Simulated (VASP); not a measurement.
# HoO (P-6m2) in VASP: notebook

The runs below take HoO through single point, with PBE.

Program: VASP 6.6.1. These are calculated values, not measurements. Logs are shortened: lines on timing, memory, paths and dates and some standing lists are left out, and cuts for length are marked.

## (1) The cell of the first run

Symmetry: P-6m2, No. 187, hexagonal system. The conventional cell has a = 3.239 Å, b = 3.239 Å, c = 3.099 Å, α = 90.00°, β = 90.00°, γ = 120.00°. Within 3.3 Å of Ho (site symmetry -6m2) lie 6 O at 2.43 Å and 8 Ho at 3.10 to 3.24 Å. Within 3.3 Å of O (site symmetry -6m2) lie 6 Ho at 2.43 Å and 8 O at 3.10 to 3.24 Å.

The cell was generated, and may not be a known phase.

## (2) Single point, PBE

INCAR reads:

```
SYSTEM = HoO
ALGO = Normal
EDIFF = 1E-6
ENCUT = 600
GGA = PE
GGA_COMPAT = .False.
ISIF = 2
ISMEAR = 0
LASPH = .True.
LCHARG = .False.
LMAXMIX = 6
LREAL = .False.
LWAVE = .False.
NBANDS = 14
NELM = 200
PREC = Accurate
SIGMA = 0.1
```

KPOINTS reads:

```
k-points
0
Gamma
  18 18 18
  0 0 0
```

POSCAR reads:

```
HoO
1.0
    3.2390161428      0.0000000000      0.0000000000
   -1.6195080714      2.8050702630      0.0000000000
    0.0000000000      0.0000000000      3.0991777797
Ho O
1 1
Direct
    0.6666666667      0.3333333333      0.0000000000
    0.0000000000      0.0000000000      0.5000000000
```

Potentials or basis: VASP PAW PBE potentials, release 64 (Ho_3, O), 4f in core.

Command:

```
$ cat potpaw_PBE.64/Ho_3/POTCAR potpaw_PBE.64/O/POTCAR > POTCAR
$ mpirun -np 1 vasp_std > vasp.out
```

OUTCAR:

```text
SYSTEM = HoO
   EDIFF = 1E-6
   ENCUT = 600
   GGA = PE
   ISIF = 2
   ISMEAR = 0
   LASPH = .True.
   LREAL = .False.
   NELM = 200
   PREC = Accurate

 ion  position               nearest neighbor table
   1  0.667  0.333  0.000-   2 2.43   2 2.43   2 2.43   2 2.43   2 2.43   2 2.43
   2  0.000  0.000  0.500-   1 2.43   1 2.43   1 2.43   1 2.43   1 2.43   1 2.43

  LATTYP: Found a hexagonal cell.
 ALAT       =     3.2390161428
 C/A-ratio  =     0.9568269015

  Lattice vectors:

 A1 = (   3.2390161428,   0.0000000000,   0.0000000000)
 A2 = (  -1.6195080714,   2.8050702630,   0.0000000000)
 A3 = (   0.0000000000,   0.0000000000,   3.0991777797)

Analysis of symmetry for initial positions (statically):
=====================================================================
 Subroutine PRICEL returns:
 Original cell was already a primitive cell.

 Routine SETGRP: Setting up the symmetry group for a
 hexagonal supercell.

 Subroutine GETGRP returns: Found 12 space group operations
 (whereof 12 operations were pure point group operations)
 out of a pool of 24 trial point group operations.

The static configuration has the point symmetry D_3h.

Analysis of symmetry for dynamics (positions and initial velocities):
=====================================================================
 Subroutine PRICEL returns:
 Original cell was already a primitive cell.

 Routine SETGRP: Setting up the symmetry group for a
 hexagonal supercell.

 Subroutine GETGRP returns: Found 12 space group operations
 (whereof 12 operations were pure point group operations)
 out of a pool of 24 trial point group operations.

The dynamic configuration has the point symmetry D_3h.

 Subroutine INISYM returns: Found 12 space group operations
 (whereof 12 operations are pure point group operations),
 and found     1 'primitive' translations

----------------------------------------------------------------------------------------

                                     Primitive cell

  volume of cell :      28.1581

  direct lattice vectors                    reciprocal lattice vectors
     3.239016143  0.000000000  0.000000000     0.308735726  0.178248654  0.000000000
    -1.619508071  2.805070263  0.000000000     0.000000000  0.356497309  0.000000000
     0.000000000  0.000000000  3.099177780     0.000000000  0.000000000  0.322666227

  length of vectors
     3.239016143  3.239016143  3.099177780     0.356497309  0.356497309  0.322666227

  position of ions in fractional coordinates (direct lattice)
     0.666666667  0.333333333  0.000000000
     0.000000000  0.000000000  0.500000000

  ion indices of the primitive-cell ions
   primitive index   ion index
                 1           1
                 2           2

----------------------------------------------------------------------------------------

 KPOINTS: k-points

Automatic generation of k-mesh.
 Grid dimensions read from file:
 generate k-points for:   18   18   18

 Generating k-lattice:

  Cartesian coordinates                     Fractional coordinates (reciprocal lattice)
     0.017151985  0.009902703  0.000000000     0.055555556 -0.000000000  0.000000000
     0.000000000  0.019805406  0.000000000     0.000000000  0.055555556  0.000000000
     0.000000000  0.000000000  0.017925901     0.000000000  0.000000000  0.055555556

  Length of vectors
     0.019805406  0.019805406  0.017925901

  Shift w.r.t. Gamma in fractional coordinates (k-lattice)
     0.000000000  0.000000000  0.000000000

 Subroutine IBZKPT returns following result:
 ===========================================

 Found    370 irreducible k-points:

 Following reciprocal coordinates:
            Coordinates               Weight
  0.000000  0.000000  0.000000      1.000000
  0.055556 -0.000000  0.000000      6.000000
  0.111111 -0.000000  0.000000      6.000000
  0.166667  0.000000  0.000000      6.000000
  0.222222  0.000000  0.000000      6.000000
  0.277778  0.000000  0.000000      6.000000
[... 16 lines left out ...]
  0.333333  0.111111  0.000000     12.000000
  0.388889  0.111111  0.000000     12.000000
 [... further k-points ...]
   k-points           NKPTS =    370   k-points in BZ     NKDIM =    370   number of bands    NBANDS=     14
   number of dos      NEDOS =    301   number of ions     NIONS =      2
   total plane-waves  NPLWV =  21952
   dimension x,y,z NGX =    28 NGY =   28 NGZ =   28
   dimension x,y,z NGXF=    56 NGYF=   56 NGZF=   56
   ions per type =               1   1
   NGX,Y,Z   is equivalent  to a cutoff of  14.37, 14.37, 15.02 a.u.
   NGXF,Y,Z  is equivalent  to a cutoff of  28.74, 28.74, 30.04 a.u.
 SYSTEM =  HoO
   PREC   = accura    normal or accurate (medium, high low for compatibility)
   ISTART =      0    job   : 0-new  1-cont  2-samecut
   ICHARG =      2    charge: 1-file 2-atom 10-const
   ISPIN  =      1    spin polarized calculation?
   LNONCOLLINEAR =      F non collinear calculations
   LSORBIT =      F    spin-orbit coupling
   LASPH  =      T    aspherical Exc in radial PAW
   ENCUT  =  600.0 eV  44.10 Ry    6.64 a.u.   6.47  6.47  6.19*2*pi/ulx,y,z
   NELM   =    200;   NELMIN=  2; NELMDL= -5     # of ELM steps
   EDIFF  = 0.1E-05   stopping-criterion for ELM
   LREAL  =      F    real-space projection
[... 7 lines left out ...]
   TEBEG  =    0.0;   TEEND  =   0.0 temperature during run
   PSTRESS=    0.0 pullay stress
   NELECT =      15.0000    total number of electrons
   NUPDOWN=      -1.0000    fix difference up-down
   EMIN   =  10.00;   EMAX   =-10.00  energy-range for DOS
   EFERMI =   0.00;   METHOD = LEGACY
   ISMEAR =     0;   SIGMA  =   0.10  broadening in eV -4-tet -1-fermi 0-gaus
   EFERMI_NEDOS =   21; number of points for ismear=-14 and -15
   IALGO  =     38    algorithm
   IMIX   =      4    mixing-type and parameters
     AMIX     =   0.40;   BMIX     =  1.00
     AMIX_MAG =   1.60;   BMIX_MAG =  1.00
  volume/ion in A,a.u.               =      14.08        95.01
  Fermi-wavevector in a.u.,A,eV,Ry     =   1.327101  2.507858 23.962558  1.761198
  Thomas-Fermi vector in A             =   2.456439
   LORBIT       =      0    0 simple, 1 ext, 2 COOP (PROOUT), +10 PAW based schemes
   GGA     = PE    functional components
   LHFCALC =     F    Hartree Fock is set to
   AEXX    =    0.0000 exact exchange contribution
   IVDW    =     0    specifies the selected vdW correction
   LEPSILON=     F    determine dielectric tensor
   LRPA    =     F    only Hartree local field effects (RPA)
 non-spin polarized calculation
 Gauss-broadening in eV      SIGMA  =   0.10
  energy-cutoff  :      600.00
  volume of cell :       28.16
 maximum number of plane-waves:       972
 NGX is ok and might be reduce to    28
   NGX = 13   NGY = 13   NGZ = 13

 number of electron      15.0000002 magnetization

 Free energy of the ion-electron system (eV)
  ---------------------------------------------------
  ext. energy  EPLUGINS =         0.00000000
  ---------------------------------------------------
  free energy    TOTEN  =       -14.53215430 eV

  energy without entropy =      -14.52244532  energy(sigma->0) =      -14.52729981

 E-fermi :   6.1106     XC(G=0): -11.6101

 val. band max:        6.1064119237   @ k =   0.3889   0.0556   0.2778
 cond. band min:       6.1163074291   @ k =   0.1111   0.1111   0.3333
 fundamental gap:      0.0098955053
 Fermi energy:         6.1106494735

 k-point     1 :       0.0000    0.0000    0.0000
  band No.  band energies     occupation
      1     -17.8254      2.00000
      2     -17.8195      2.00000
      3     -17.8195      2.00000
      4     -14.1335      2.00000
      5       0.9688      2.00000
      6       0.9688      2.00000
      7       1.7003      2.00000
      8       3.9849      2.00000
      9       5.9576      1.96952
     10       9.6801      0.00000
     11       9.6801      0.00000
     12      12.4412      0.00000
     13      12.4412      0.00000
     14      17.5774      0.00000

 k-point     2 :       0.0556   -0.0000    0.0000
  band No.  band energies     occupation
      1     -17.8807      2.00000
      2     -17.8281      2.00000
      3     -17.8200      2.00000
      4     -14.0834      2.00000
      5       0.8510      2.00000
      6       0.9882      2.00000
      7       1.6678      2.00000
      8       4.0851      2.00000
      9       6.1206      0.88758
     10       9.5480      0.00000
     11       9.7383      0.00000
     12      12.4076      0.00000
     13      12.4199      0.00000
     14      17.7177      0.00000

 k-point     3 :       0.1111   -0.0000    0.0000
  band No.  band energies     occupation
      1     -18.0483      2.00000
      2     -17.8531      2.00000
      3     -17.8044      2.00000
      4     -13.9478      2.00000
      5       0.5559      2.00000
      6       1.0423      2.00000
      7       1.5752      2.00000
      8       4.3487      2.00000
      9       6.5658      0.00000
     10       9.2160      0.00000
     11       9.9147      0.00000
     12      12.3129      0.00000
     13      12.3525      0.00000
     14      18.0198      0.00000
[... 324 lines left out ...]
 k-point    23 :       0.3333    0.1111    0.0000
  band No.  band energies     occupation
      1     -19.1733      2.00000
      2     -18.1733      2.00000
      3     -17.6575      2.00000
      4     -13.0202      2.00000
      5      -0.8040      2.00000
      6       0.7973      2.00000
      7       1.2578      2.00000
      8       5.2594      2.00000
      9       8.5924      0.00000
     10      10.2848      0.00000
     11      10.6304      0.00000
     12      12.4859      0.00000
     13      13.4516      0.00000
     14      17.6749      0.00000

 k-point    24 :       0.3889    0.1111    0.0000
  band No.  band energies     occupation
      1     -19.2671      2.00000
      2     -18.2063      2.00000
      3     -17.6423      2.00000
      4     -12.9455      2.00000
      5      -0.8785      2.00000
      6       0.7245      2.00000
      7       1.2601      2.00000
      8       5.1373      2.00000
      9       8.9252      0.00000
     10      10.4813      0.00000
     11      10.6961      0.00000
     12      12.4754      0.00000
     13      14.2632      0.00000
     14      17.0525      0.00000

 [... further k-points ...]

------------------------ aborting loop because EDIFF is reached ----------------------------------------

  FORCE on cell =-STRESS in cart. coord.  units (eV):
  Direction    XX          YY          ZZ          XY          YZ          ZX
  --------------------------------------------------------------------------------------
  -------------------------------------------------------------------------------------
  Total        0.1519316      0.1519316      0.1585079      0.0000000      0.0000000      0.0000000
  in kB        8.6448083      8.6448083      9.0189964      0.0000000      0.0000000      0.0000000
  external PRESSURE =       8.7695377 kB  Pullay stress =       0.0000000 kB

 VOLUME and BASIS-vectors are now :
 -----------------------------------------------------------------------------
  energy-cutoff  :      600.00
  volume of cell :       28.16
      direct lattice vectors                 reciprocal lattice vectors
     3.239016143  0.000000000  0.000000000     0.308735726  0.178248654  0.000000000
    -1.619508071  2.805070263  0.000000000     0.000000000  0.356497309  0.000000000
     0.000000000  0.000000000  3.099177780     0.000000000  0.000000000  0.322666227

 POSITION                                       TOTAL-FORCE (eV/Angst)
 -----------------------------------------------------------------------------------
      1.61951      0.93502      0.00000        -0.000000     -0.000000      0.000000
      0.00000      0.00000      1.54959         0.000000      0.000000      0.000000
 -----------------------------------------------------------------------------------
    total drift:                               -0.000000     -0.000000      0.000000

  FREE ENERGIE OF THE ION-ELECTRON SYSTEM (eV)
  ---------------------------------------------------
  free  energy   TOTEN  =       -14.5321543041 eV

  energy  without entropy=      -14.5224453156  energy(sigma->0) =      -14.52729981
```

It took 86 s on 1 thread of AMD EPYC 9R45 (Zen 5), shared host; peak memory 0.29 GiB.

What came out:

```
Free energy            : -14.5322 eV
Pressure               : 0.9 GPa
Band gap on the k mesh : zero (an odd number of electrons rules out a gap without spin polarisation)
```

Caveat: spin-orbit coupling is left out, which moves the levels of the heavy elements; the 4f electrons are frozen in the core, so they carry no moment and show no levels; an odd number of electrons without spin polarisation forces a metal; a magnetic or distorted state may lie lower; the run has no spin polarisation. With open d or f shells a metallic result of PBE can be an artefact of self-interaction; +U or a hybrid may open a gap.

## (3) Single point, PBE

INCAR reads:

```
ALGO = Normal ; EDIFF = 1E-6
ENCUT = 600 ; GGA = PE
GGA_COMPAT = False ; ISIF = 2
ISMEAR = 0 ; LASPH = True
LCHARG = False ; LMAXMIX = 6
LREAL = False ; LWAVE = False
NBANDS = 14 ; NELM = 200
PREC = Accurate ; SIGMA = 0.1
```

KPOINTS reads:

```
k-points
0
Gamma
  18 18 18
```

POSCAR is that of step 2.

Potentials or basis: VASP PAW PBE potentials, release 64 (Ho_3, O), 4f in core.

Command:

```
$ cat potpaw_PBE.64/Ho_3/POTCAR potpaw_PBE.64/O/POTCAR > POTCAR
$ mpirun -np 1 vasp_std > vasp.out
```

It took 85 s on 1 thread of AMD EPYC 9R45 (Zen 5), shared host; peak memory 0.29 GiB.

Results (log left out):

```
Free energy            : -14.5322 eV
Pressure               : 0.9 GPa
Band gap on the k mesh : zero (an odd number of electrons rules out a gap without spin polarisation)
```

Levels at points of the mesh, in eV from the Fermi level:
| k point | band 5 | band 6 | band 7 | band 8 | band 9 | band 10 |
| --- | --- | --- | --- | --- | --- | --- |
| (0.00, 0.00, 0.00) | -5.14 | -5.14 | -4.41 | -2.13 | -0.15 | 3.57 |
| (0.50, 0.00, 0.00) | -7.13 | -5.40 | -4.64 | -1.41 | 3.09 | 5.28 |
| (0.00, 0.00, 0.50) | -7.72 | -4.91 | -4.91 | 1.64 | 1.97 | 1.97 |
| (0.50, 0.00, 0.50) | -6.45 | -6.01 | -5.81 | 0.55 | 2.70 | 6.14 |

Caveat: spin-orbit coupling is left out, which moves the levels of the heavy elements; the 4f electrons are frozen in the core, so they carry no moment and show no levels; an odd number of electrons without spin polarisation forces a metal; a magnetic or distorted state may lie lower; the run has no spin polarisation.
